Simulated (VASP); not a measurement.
# Ge (P6_3/mmc) in VASP: single point with LDA

Aim: the single point of Ge with LDA.

Program: VASP 6.6.1. These are calculated values, not measurements. Logs are shortened: lines on timing, memory, paths and dates and some standing lists are left out, and cuts for length are marked.

## 1. The cell of the first run

It takes space group P6_3/mmc (No. 194, hexagonal). The conventional cell has a = 2.989 Å, b = 2.989 Å, c = 4.640 Å, α = 90.00°, β = 90.00°, γ = 120.00°. Within 3.8 Å of Ge (site symmetry -6m2) lie 12 Ge at 2.89 to 2.99 Å.

This isn't the form of Ge at room conditions, which is diamond.

## 2. Single point, LDA, non-collinear spin, zero start, spin-orbit coupling

The input, INCAR:

```
SYSTEM = Ge
PREC = Accurate ; ENCUT = 520
EDIFF = 1E-7 ; ISMEAR = -1
SIGMA = 0.1 ; LREAL = .False.
LASPH = .True. ; NELM = 150
ALGO = Normal ; ISIF = 2
LWAVE = .False. ; LCHARG = .False.
MAGMOM = 0 0 0 0 0 0 ; LORBIT = 11
LSORBIT = .True. ; GGA_COMPAT = .False.
LORBMOM = .True. ; GGA = CA
NBANDS = 40
```

The input, KPOINTS:

```
Automatic mesh
0
Gamma
  12 12 7
  0 0 0
```

The input, POSCAR:

```
Ge
1.0
    2.9887112133      0.0000000000      0.0000000000
   -1.4943556066      2.5882998353      0.0000000000
    0.0000000000      0.0000000000      4.6399390237
Ge
2
Direct
    0.3333333333      0.6666666667      0.2500000000
    0.6666666667      0.3333333333      0.7500000000
```

Potentials or basis: VASP PAW LDA potentials, release 64 (Ge_d).

Started as:

```
$ cat potpaw_LDA.64/Ge_d/POTCAR > POTCAR
$ mpirun -np 1 vasp_ncl > vasp.out
```

OUTCAR:

```text
SYSTEM = Ge
   PREC = Accurate
   ENCUT = 520
   EDIFF = 1E-7
   ISMEAR = -1
   LREAL = .False.
   LASPH = .True.
   NELM = 150
   ISIF = 2
   LORBIT = 11
   LSORBIT = .True.
   GGA = CA

 ion  position               nearest neighbor table
   1  0.333  0.667  0.250-   2 2.89   2 2.89   2 2.89   2 2.89   2 2.89   2 2.89
   2  0.667  0.333  0.750-   1 2.89   1 2.89   1 2.89   1 2.89   1 2.89   1 2.89

  LATTYP: Found a hexagonal cell.
 ALAT       =     2.9887112133
 C/A-ratio  =     1.5524882441

  Lattice vectors:

 A1 = (   2.9887112133,   0.0000000000,   0.0000000000)
 A2 = (  -1.4943556066,   2.5882998353,   0.0000000000)
 A3 = (   0.0000000000,   0.0000000000,   4.6399390237)

Analysis of symmetry for initial positions (statically):
=====================================================================
 Subroutine PRICEL returns:
 Original cell was already a primitive cell.

 Routine SETGRP: Setting up the symmetry group for a
 hexagonal supercell.

 Subroutine GETGRP returns: Found 24 space group operations
 (whereof 12 operations were pure point group operations)
 out of a pool of 24 trial point group operations.

The static configuration has the point symmetry D_3d.
 The point group associated with its full space group is D_6h.

Analysis of symmetry for dynamics (positions and initial velocities):
=====================================================================
 Subroutine PRICEL returns:
 Original cell was already a primitive cell.

 Routine SETGRP: Setting up the symmetry group for a
 hexagonal supercell.

 Subroutine GETGRP returns: Found 24 space group operations
 (whereof 12 operations were pure point group operations)
 out of a pool of 24 trial point group operations.

The dynamic configuration has the point symmetry D_3d.
 The point group associated with its full space group is D_6h.

Analysis of structural, dynamic, and magnetic symmetry:
=====================================================================
 Subroutine PRICEL returns:
 Original cell was already a primitive cell.

 Routine SETGRP: Setting up the symmetry group for a
 hexagonal supercell.

 Subroutine GETGRP returns: Found 24 space group operations
 (whereof 12 operations were pure point group operations)
 out of a pool of 24 trial point group operations.

[... 1214 lines left out ...]
     -0.00000      1.72553      1.15998         0.000000      0.000000      0.000000
      1.49436      0.86277      3.47995        -0.000000      0.000000     -0.000000
 -----------------------------------------------------------------------------------
    total drift:                               -0.000000      0.000000     -0.000000

  FREE ENERGIE OF THE ION-ELECTRON SYSTEM (eV)
  ---------------------------------------------------
  free  energy   TOTEN  =        -9.8084376552 eV

  energy  without entropy=       -9.7812370265  energy(sigma->0) =       -9.79483734

 orbital moment (x)

 # of ion     p       d       tot
 ----------------------------------------
  1         0.000   0.000   0.000
  2        -0.000  -0.000  -0.000
 ----------------------------------------
            0.000  -0.000   0.000

 orbital moment (y)

 # of ion     p       d       tot
 ----------------------------------------
  1         0.000  -0.000   0.000
  2        -0.000  -0.000  -0.000
 ----------------------------------------
            0.000  -0.000   0.000

 orbital moment (z)

 # of ion     p       d       tot
 ----------------------------------------
  1         0.000   0.000   0.000
  2         0.000  -0.000  -0.000
 ----------------------------------------
            0.000  -0.000  -0.000

 Spin-Orbit-Coupling matrix elements

 Ion:    1  E_soc:     -0.0182418
 l=   1
     0.0000000    -0.0020881    -0.0021142
    -0.0020881     0.0000000    -0.0020881
    -0.0021142    -0.0020881     0.0000000
 l=   2
     0.0000000    -0.0001884     0.0000000    -0.0001884    -0.0007560
    -0.0001884     0.0000000    -0.0005668    -0.0001874    -0.0001884
     0.0000000    -0.0005668     0.0000000    -0.0005668     0.0000000
    -0.0001884    -0.0001874    -0.0005668     0.0000000    -0.0001884
    -0.0007560    -0.0001884     0.0000000    -0.0001884     0.0000000
 l=   3
     0.0000000     0.0000000     0.0000000     0.0000000     0.0000000     0.0000000     0.0000000
     0.0000000     0.0000000     0.0000000     0.0000000     0.0000000     0.0000000     0.0000000
     0.0000000     0.0000000     0.0000000     0.0000000     0.0000000     0.0000000     0.0000000
     0.0000000     0.0000000     0.0000000     0.0000000     0.0000000     0.0000000     0.0000000
     0.0000000     0.0000000     0.0000000     0.0000000     0.0000000     0.0000000     0.0000000
     0.0000000     0.0000000     0.0000000     0.0000000     0.0000000     0.0000000     0.0000000
     0.0000000     0.0000000     0.0000000     0.0000000     0.0000000     0.0000000     0.0000000

 Ion:    2  E_soc:     -0.0182418
 l=   1
     0.0000000    -0.0020881    -0.0021142
    -0.0020881     0.0000000    -0.0020881
    -0.0021142    -0.0020881     0.0000000
 l=   2
     0.0000000    -0.0001884     0.0000000    -0.0001884    -0.0007560
    -0.0001884     0.0000000    -0.0005668    -0.0001874    -0.0001884
     0.0000000    -0.0005668     0.0000000    -0.0005668     0.0000000
    -0.0001884    -0.0001874    -0.0005668     0.0000000    -0.0001884
    -0.0007560    -0.0001884     0.0000000    -0.0001884     0.0000000
 l=   3
     0.0000000     0.0000000     0.0000000     0.0000000     0.0000000     0.0000000     0.0000000
     0.0000000     0.0000000     0.0000000     0.0000000     0.0000000     0.0000000     0.0000000
     0.0000000     0.0000000     0.0000000     0.0000000     0.0000000     0.0000000     0.0000000
     0.0000000     0.0000000     0.0000000     0.0000000     0.0000000     0.0000000     0.0000000
     0.0000000     0.0000000     0.0000000     0.0000000     0.0000000     0.0000000     0.0000000
     0.0000000     0.0000000     0.0000000     0.0000000     0.0000000     0.0000000     0.0000000
     0.0000000     0.0000000     0.0000000     0.0000000     0.0000000     0.0000000     0.0000000

 total charge

# of ion       s       p       d       tot
------------------------------------------
    1        1.279   0.932  10.030  12.241
    2        1.279   0.932  10.030  12.241
--------------------------------------------------
tot          2.558   1.863  20.060  24.482

 magnetization (x)

# of ion       s       p       d       tot
------------------------------------------
    1        0.000   0.000   0.000   0.000
    2        0.000   0.000   0.000   0.000
--------------------------------------------------
tot          0.000   0.000   0.000   0.000

 magnetization (y)

# of ion       s       p       d       tot
------------------------------------------
    1       -0.000   0.000   0.000  -0.000
    2        0.000   0.000  -0.000  -0.000
--------------------------------------------------
tot         -0.000   0.000   0.000  -0.000

 magnetization (z)

# of ion       s       p       d       tot
------------------------------------------
    1        0.000   0.000   0.000   0.000
    2        0.000   0.000   0.000   0.000
--------------------------------------------------
tot          0.000   0.000   0.000   0.000
```

stdout:

```text
POSCAR found type information on POSCAR Ge
 POSCAR found :  1 types and       2 ions
 scaLAPACK will be used
 LDA part: xc-table for (Slater(with rela. corr.)+CA(PZ))
 , standard interpolation
 POSCAR, INCAR and KPOINTS ok, starting setup
 FFT: planning ... GRIDC
 FFT: planning ... GRID_SOFT
 FFT: planning ... GRID
 WAVECAR not read
 entering main loop
```

Wall time 3.1 min (1 thread of Intel Xeon Platinum 8259CL at 2.50GHz (Skylake/Cascade Lake), shared host); peak memory 0.29 GiB.

Results:

| Item | Value |
| --- | --- |
| Free energy | -9.8084 eV |
| Pressure | 0.1 GPa |
| Net moment | 0.00 μB per cell |
| Valence electrons inside the program's atomic spheres | Ge 12.24 |

Moments on the atoms (μB; x, y, z):
```
Ge  0.00 0.00 0.00
Ge  0.00 0.00 0.00
```
